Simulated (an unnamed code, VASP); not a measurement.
## TaN: VASP beside the unnamed code

File INCAR:

```
PREC = Accurate ; ENCUT = 600
EDIFF = 1E-6 ; ISMEAR = 0
SIGMA = 0.15 ; LREAL = False
LASPH = True ; NELM = 120
ALGO = Normal ; ISIF = 2
LWAVE = False ; LCHARG = True
GGA = CA ; LELF = True
LVHAR = True ; NBANDS = 16
GGA_COMPAT = False
```

File KPOINTS:

```
regular mesh
0
Gamma
  18 18 18
```

POSCAR

```
TaN
1.0
    0.0000000000      2.1918784864      2.1918784864
    2.1918784864      0.0000000000      2.1918784864
    2.1918784864      2.1918784864      0.0000000000
Ta N
1 1
Direct
    0.4978278253      0.5021721747      0.5021721747
    0.0280609990     -0.0280609990     -0.0280609990
```

Input for the unnamed code:

```yaml
crystal:
  lattice:
    - [0.0, 2.1918784864, 2.1918784864]
    - [2.1918784864, 0.0, 2.1918784864]
    - [2.1918784864, 2.1918784864, 0.0]
  atoms:
    - { symbol: Ta, position: [0.4978278253, 0.5021721747, 0.5021721747] }
    - { symbol: "N", position: [0.028060999, -0.028060999, -0.028060999] }
basis:
  ecutwfc: 520.0
kpoints:
  mp_grid: { grid: [18, 18, 18] }
hamiltonian:
  xc: lda
  pseudopotentials: { kind: paw, paw: { folder: soft_1 } }
scf:
  occupations: { method: gaussian, width: 0.15 }
output:
  forces: true
  stress: true
  eigenvalues: true
```

Change from the starting cell: mode 4 frozen in at -0.122 Å, equal normal strain along x, y and z +0.0083.

Alike in both runs: task single point; functional LDA; k mesh 18 × 18 × 18; occupations gaussian, width 0.15 eV; no spin polarisation.

```csv
,VASP,unnamed code
version,VASP 6.6.1,unnamed code
potentials or method,"VASP PAW LDA potentials, release 64 (Ta_sv_GW, N), cutoff 600 eV","scalar-relativistic, plane waves, PAW"
valence electrons in the cell,18,18
```

```csv
,VASP,unnamed code,unnamed code less VASP
gap on the k mesh at the Fermi level (eV),none,none,-
pressure (GPa),-4.6,-5.8,-1.29
"traceless stress, the component that is largest in VASP (GPa)",5.82,5.76,-0.060
rms of the force components (eV/Å),0.669,0.658,-0.0110
```

LDA's correlation is that of Perdew and Zunger in VASP and of Perdew and Wang (1992) in the unnamed code. Atom by atom the forces differ by 0.011 eV/Å (rms over components). A gap of «none» marks a metal or a gap that the smearing closes.

Neither program's run includes spin-orbit coupling.

Run times:

- unnamed code: 12 s of wall time on 1 thread of an AMD EPYC 7R43 (Zen 3), started by `dft run input.yaml --threads 1 --pin off --max-ram 2048MiB --backend cpu --events-out ev --progress --plain --runs-dir out`.

Each run was timed once on a host shared with other jobs, which can slow it. A time includes anything else that the run computed. The unnamed code was a development build. These times show the scale of the cost.
